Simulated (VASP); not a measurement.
Co:

```
Co
1.0
     2.33716   -1.54468    0.00000
     2.33716    1.54468    0.00000
     0.00000    0.00000    6.30115
Co
4
Direct
  0.85000 0.15000 0.11700
  0.65000 0.35000 0.61700
  0.15000 0.85000 0.88300
  0.35000 0.65000 0.38300
```

| Property | Result |
| --- | --- |
| Program | VASP 6.6.1 |
| Task | relaxation of cell and atoms |
| Functional | r2SCAN |
| Potentials or basis | VASP PAW PBE potentials, release 64 (Co) |
| Cutoff | 600 eV |
| k mesh | 6 × 6 × 4 |
| Occupations | gaussian, width 0.1 eV |
| Spin | collinear spin, ferromagnetic start |
| Starting moments | [1.88, 1.88, 1.88, 1.88] μB |

At the start: pressure 33.2 GPa; volume 11.37 Å³/atom.

Question: How do energy, volume and symmetry change on relaxing?

Answer: Over 18 steps the energy falls by 1427.0 meV/atom and the volume is 10.74 Å³/atom (-5.6 %); space group Cmce (No. 64, to 0.1 Å) before, Fm-3m (No. 225, to 0.1 Å); moment 7.08 μB per cell.

Step by step:
```tsv
step	energy change (eV)	largest force (eV/Å)	pressure (GPa)	volume (Å³)
1	0.0000	8.5219	33.17	45.50
2	-2.5366	1.0078	-13.17	60.40
3	-2.6959	1.1251	-14.76	59.20
4	-2.8727	1.2149	-15.86	57.98
5	-3.7333	1.3162	-12.68	51.85
6	-3.6595	0.9746	-7.80	49.92
7	-3.7391	1.2327	-11.72	51.36
8	-4.8033	1.3882	-5.99	46.16
9	-5.1646	1.3639	13.83	41.37
10	-5.1836	1.3728	9.07	42.19
11	-5.4443	0.5431	-3.11	44.11
12	-5.4448	0.5383	-2.74	44.01
13	-5.5686	0.4938	0.12	43.28
14	-5.6551	0.4711	3.74	42.23
15	-5.6984	0.1132	-3.33	43.75
16	-5.7019	0.1712	-1.74	43.41
17	-5.7070	0.0498	1.12	42.75
18	-5.7081	0.0327	0.26	42.94
```

Final structure:
```cif
data_structure
_symmetry_space_group_name_H-M 'P 1'
_symmetry_Int_Tables_number 1
_cell_length_a 2.4808
_cell_length_b 2.4808
_cell_length_c 6.9779
_cell_angle_alpha 90.000
_cell_angle_beta 90.000
_cell_angle_gamma 89.879
_cell_volume 42.94
loop_
_atom_site_label
_atom_site_type_symbol
_atom_site_fract_x
_atom_site_fract_y
_atom_site_fract_z
_atom_site_occupancy
Co1 Co 0.74904 0.25096 0.12479 1
Co2 Co 0.75096 0.24904 0.62479 1
Co3 Co 0.25096 0.74904 0.87521 1
Co4 Co 0.24904 0.75096 0.37521 1
```

Caveat: the k points lie up to 0.42 Å⁻¹ apart in the final cell; the PAW data sets were made with another functional, which shifts forces and pressure a little.

Cost: the r2SCAN cell relaxation behind this (4 atoms in its input) needed 2.7 h of wall time on one MPI rank of virtual AMD Turin. Launch command: `mpirun -np 1 vasp_std > vasp.out`. The host was shared, so the time is rough.
